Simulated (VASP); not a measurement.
CuO:

```
CELL_PARAMETERS angstrom
3.17550 0.00000 0.00000
0.00000 3.17550 0.00000
0.00000 0.00000 4.64953
ATOMIC_POSITIONS crystal
Cu 0.00000 0.00000 0.00000
Cu 0.50000 0.50000 0.00000
O 0.50000 0.00000 0.26700
O 0.00000 0.50000 0.73300
```

Base run:

| Property | Result |
| --- | --- |
| Program | VASP 6.6.1 |
| Functional | PBE |
| Potentials or basis | VASP PAW PBE potentials, release 64 (Cu_sv_GW, O) |
| Cutoff | 820 eV |
| k mesh | 8 × 8 × 6 |
| Occupations | fermi-dirac, width 0.05 eV |
| Spin | no spin polarisation |
| Hubbard terms | Cu d U = 1.0 eV |

Its results: band gap on the k mesh zero (bands 25 and 26 overlap by 0.91 eV); pressure 15.8 GPa; largest force 0.902 eV/Å.

Q: The run is repeated on the same cell with these changes: hubbard terms from Cu d U = 1.0 eV to Cu d U = 4.0 eV. What comes out?

A: Band gap on the k mesh zero (bands 25 and 26 overlap by 1.17 eV); pressure 14.4 GPa; largest force 0.949 eV/Å.

Caveats: U without spin polarisation on a metal has little footing; the stress differs along the axes, from -9 to 28 GPa (at least some runs); the stress differs along the axes, from -10 to 26 GPa (at least some runs).

Run times: of two timed runs behind this (PBE+U single point; inputs of 4 atoms), the shorter took 1.9 min of wall time and the longer 4.6 min, on one MPI rank of AMD EPYC 7R43 (Zen 3) or Intel Xeon 6975P-C (Granite Rapids). Launch command: `mpirun -np 1 vasp_std > vasp.out`. The hosts were shared with other jobs, which can slow a run.
